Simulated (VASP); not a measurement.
## CoSi (CsCl type): single point with PBE

The system is CoSi (CsCl type).

```
CELL_PARAMETERS angstrom
2.72602 0.00000 0.00000
0.00000 2.72602 0.00000
0.00000 0.00000 2.72602
ATOMIC_POSITIONS crystal
Co 0.00000 0.00000 0.00000
Si 0.50000 0.50000 0.50000
```

```yaml
Program: VASP 6.6.1
Task: single point
Functional: PBE
Potentials_or_basis: VASP PAW PBE potentials, release 64 (Co, Si)
Cutoff: 520 eV
k_mesh: 14 × 14 × 14
Occupations: fermi-dirac, width 0.05 eV
Spin: no spin polarisation
Dipole_correction: no
Further_INCAR_settings: ALGO = Normal; EDIFF = 1e-06; NBANDS = 14
```

```yaml
Pressure: 13.9 GPa
Band_gap_on_the_k_mesh: zero (an odd number of electrons rules out a gap without spin polarisation)
```

Levels at points of the mesh, in eV from the Fermi level:
```tsv
k point	band 4	band 5	band 6	band 7	band 8	band 9	band 10	band 11
(0.00, 0.00, 0.00)	-1.33	-1.33	-1.33	3.24	3.24	3.24	7.81	7.81
(0.50, 0.00, 0.00)	-2.72	-2.72	-1.15	-0.16	6.65	8.72	8.72	9.75
(0.50, 0.50, 0.00)	-4.17	-2.23	-2.23	-0.48	1.92	2.19	8.65	14.01
(0.50, 0.50, 0.50)	-1.25	-0.43	-0.43	1.30	1.30	1.30	3.94	3.94
```

Run time: 19 s on 1 thread of Intel Xeon 8259CL, with other jobs on the host, peak memory 0.15 GiB.

Caveat: the cell stands under pressure; the run has no spin polarisation. Spin polarisation is off, so any magnetic state and its effect on volume and gap are missing.
